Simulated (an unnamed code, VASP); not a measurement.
**PbSe in VASP and in the unnamed code**

```xyz
4
Lattice="-2.0162 2.0162 7.4370 2.0162 -2.0162 7.4370 2.0162 2.0162 -7.4370" Properties=species:S:1:pos:R:3 pbc="T T T"
Pb    0.0000    0.0000    8.0630
Pb    2.0162    0.0000    4.3445
Se    0.0000    0.0000   14.2481
Se    0.0000    2.0162    3.0926
```

Alike in both runs: functional PBE; k mesh 6 × 6 × 6; occupations gaussian, width 0.1 eV; no spin polarisation.

The unnamed code relaxed the structure, and its values are those at the end. VASP's run is a single point on that final structure, the one shown.

|  | VASP | unnamed code |
| --- | --- | --- |
| version | VASP 6.6.1 | unnamed code |
| potentials or method | VASP PAW PBE potentials, release 64 (Pb_d, Se) | scalar-relativistic, plane waves, PAW |
| plane-wave cutoff (eV) | 520 | 420 |
| valence electrons in the cell | 40 | 60 |

```csv
,VASP,unnamed code,unnamed code less VASP
gap on the k mesh at the Fermi level (eV),0.68,0.68,-0.001
least direct gap on the mesh (eV),1.62,1.62,-0.001
pressure (GPa),0.0,0.0,+0.01
rms of the force components (eV/Å),0.009,0.008,-0.0008
```

With one functional, cell and mesh, what is left measures potentials, basis and numerics. VASP's potentials hold 40 valence electrons a cell and the unnamed code's 60, so a difference there can come from the potentials and not from the codes.

Spin-orbit coupling is off throughout.

Time and hardware:

- unnamed code: 76 s of wall time on 1 thread of an Arm Neoverse V2, started by `dft run input.yaml --threads 1 --pin off --max-ram 2560MiB --backend cpu --events-out ev --progress --plain --runs-dir out`.

Each run was timed once on a host shared with other jobs, which can slow it. The unnamed code's time covers its whole relaxation, of 8 steps. The unnamed code was a development build.
